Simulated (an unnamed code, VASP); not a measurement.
CsBr in VASP and in the unnamed code

Contents of INCAR:

```
SYSTEM = CsBr
PREC = Accurate
ENCUT = 500
EDIFF = 1E-7
ISMEAR = 0
SIGMA = 0.02
LREAL = .False.
LASPH = .True.
NELM = 120
ALGO = Normal
ISIF = 3
LWAVE = .False.
LCHARG = .False.
GGA = PS
IBRION = 2
NSW = 100
EDIFFG = -0.005
GGA_COMPAT = .False.
NELMIN = 4
```

KPOINTS

```
Automatic mesh
0
Gamma
  6 6 6
  0 0 0
```

File POSCAR:

```
CsBr
1.0
    4.2860000000      0.0000000000      0.0000000000
    0.0000000000      4.2860000000      0.0000000000
    0.0000000000      0.0000000000      4.2860000000
Cs Br
1 1
Direct
    0.0000000000      0.0000000000      0.0000000000
    0.5000000000      0.5000000000      0.5000000000
```

Input for the unnamed code:

```yaml
crystal:
  lattice:
    - [4.286, 0.0, 0.0]
    - [0.0, 4.286, 0.0]
    - [0.0, 0.0, 4.286]
  atoms:
    - { symbol: Cs, position: [0.0, 0.0, 0.0] }
    - { symbol: Br, position: [0.5, 0.5, 0.5] }
basis:
  ecutwfc: 420
kpoints:
  mp_grid: { grid: [6, 6, 6] }
hamiltonian:
  xc: pbesol
scf:
  occupations: { method: gaussian, width: 0.02 }
output:
  forces: true
  stress: true
  eigenvalues: true
  write_density: true
  write_potential: true
  elf: true
  volumetric_format: npy
relax:
  adjacent_minimum: "off"
  f_tol: 0.005
  max_steps: 80
  cell: { stress_tol: 0.05 }
```

Alike in both runs: task relaxation of cell and atoms; functional PBEsol; k mesh 6 × 6 × 6; occupations gaussian, width 0.02 eV; no spin polarisation.

|  | VASP | unnamed code |
| --- | --- | --- |
| version | VASP 6.6.1 | unnamed code |
| potentials or method | VASP PAW PBE potentials, release 64 (Cs_sv, Br), cutoff 500 eV | scalar-relativistic, plane waves, PAW |
| valence electrons in the cell | 16 | 16 |

```csv
,VASP,unnamed code,unnamed code less VASP
"gap on the k mesh at the Fermi level, each at its own relaxed structure (eV)",4.42,4.45,+0.030
relaxed volume (Å³/atom),38.32,38.12,-0.204
relaxed cell length with the largest relative difference (Å),4.248,4.240,-0.0075
```

VASP's potentials were made for PBE, not for PBEsol.

Neither program's run includes spin-orbit coupling.

Run times:

- unnamed code: 6.6 s of wall time on 1 thread of an AMD EPYC 7R43 (Zen 3), started by `dft run input.yaml --threads 1 --pin off --max-ram 1228MiB --backend cpu --events-out ev --progress --plain --runs-dir out`.

Each time is that of a single run on a shared host, so it is rough. The unnamed code's time covers its whole relaxation, of 4 steps. The unnamed code was a development build. These times show the scale of the cost.
